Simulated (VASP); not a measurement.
Runs of VASP 6.6.1 on SnSeS. The structure is that of space group P3m1 (No. 156), or close to it. The cells are those of the table. 

```csv
cell,gap on the mesh (eV),pressure (GPa),largest force (eV/Å)
"a = 3.643, b = 3.643, c = 6.782 Å, angles 90.0, 90.0, 120.0°, 3 atoms",0.35,(a),0.73
"a = 3.970, b = 3.970, c = 5.711 Å, angles 90.0, 90.0, 120.0°, 3 atoms",(b),-3.1,0.65
"a = 3.866, b = 3.866, c = 6.020 Å, angles 90.0, 90.0, 120.0°, 3 atoms",0.63,-2.6,0.38
"a = 3.538, b = 3.538, c = 7.187 Å, angles 90.0, 90.0, 120.0°, 3 atoms",(c),-1.3,1.31
```

Alike in all rows: task single point; level LDA; potentials or basis VASP PAW LDA potentials, release 64 (Sn_d, Se, S); no spin polarisation; k mesh 9 × 9 × 6; cutoff (eV) 500; smearing gaussian 0.05 eV.

Q: Estimate the missing entries.

A: (a) -1.8; (b) 0.18; (c) none.

Caveats: semilocal functionals underestimate gaps, and a narrow one can read as zero; spin-orbit coupling is left out, which moves the levels of the heavy elements; the stress differs along the axes, from -6 to 0 GPa (at least some runs); the stress differs along the axes, from -6 to 2 GPa (at least some runs); the stress differs along the axes, from -10 to 3 GPa (at least some runs); forces of over 1 eV/Å act on the atoms, so gaps and moduli don't describe the material at rest (at least some runs).

A k mesh can miss the band edges, and the runs leave out spin-orbit coupling on Se, Sn.

Timing: 4 timed runs behind this (LDA single point; inputs of 3 atoms) needed 1.7 to 2.1 min of wall time each, on one MPI rank of Intel Xeon 8481C. Launch command: `mpirun -np 1 vasp_std > vasp.out`. The hosts were shared with other jobs, which can slow a run.
